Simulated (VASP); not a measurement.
Crystal: NbSb (WC type).

```xyz
2
Lattice="3.7348 0.0000 0.0000 -1.8674 3.2345 0.0000 0.0000 0.0000 3.6601" Properties=species:S:1:pos:R:3 pbc="T T T"
Nb    0.0000    0.0000    0.0000
Sb    0.0000    2.1563    1.8301
```

| Property | Result |
| --- | --- |
| Program | VASP 6.6.1 |
| Task | relaxation of cell and atoms |
| Functional | PBE |
| Potentials or basis | VASP PAW PBE potentials, release 64 (Nb_sv, Sb) |
| Cutoff | 600 eV |
| k mesh | 11 × 11 × 10 |
| Occupations | fermi-dirac, width 0.05 eV |
| Spin | no spin polarisation |

At the start: pressure -2.3 GPa; volume 22.11 Å³/atom.

Q: How do energy, volume and symmetry change on relaxing?

A: Over 6 steps the energy falls by 22.7 meV/atom and the volume is 21.29 Å³/atom (-3.7 %); space group P-6m2 (No. 187, to 0.1 Å) before and after.

The path:
| step | energy change (eV) | largest force (eV/Å) | pressure (GPa) | volume (Å³) |
| --- | --- | --- | --- | --- |
| 1 | 0.0000 | 0.0000 | -2.28 | 44.21 |
| 2 | -0.0226 | 0.0000 | 2.69 | 42.22 |
| 3 | -0.0234 | 0.0000 | 1.92 | 42.50 |
| 4 | -0.0431 | 0.0000 | 0.59 | 42.57 |
| 5 | -0.0453 | 0.0000 | 0.00 | 42.59 |
| 6 | -0.0453 | 0.0000 | 0.03 | 42.59 |

Final structure:
```
CELL_PARAMETERS angstrom
3.59118 0.00000 0.00000
-1.79559 3.11005 0.00000
0.00000 0.00000 3.81318
ATOMIC_POSITIONS crystal
Nb 0.00000 0.00000 0.00000
Sb 0.33333 0.66667 0.50000
```

Timing: the PBE cell relaxation behind this (2 atoms in its input) needed 3.4 min of wall time on one MPI rank of Intel Xeon Platinum 8259CL (Skylake/Cascade Lake). Command: `mpirun -np 1 vasp_std > vasp.out`. The host was shared with other jobs, which can slow a run.
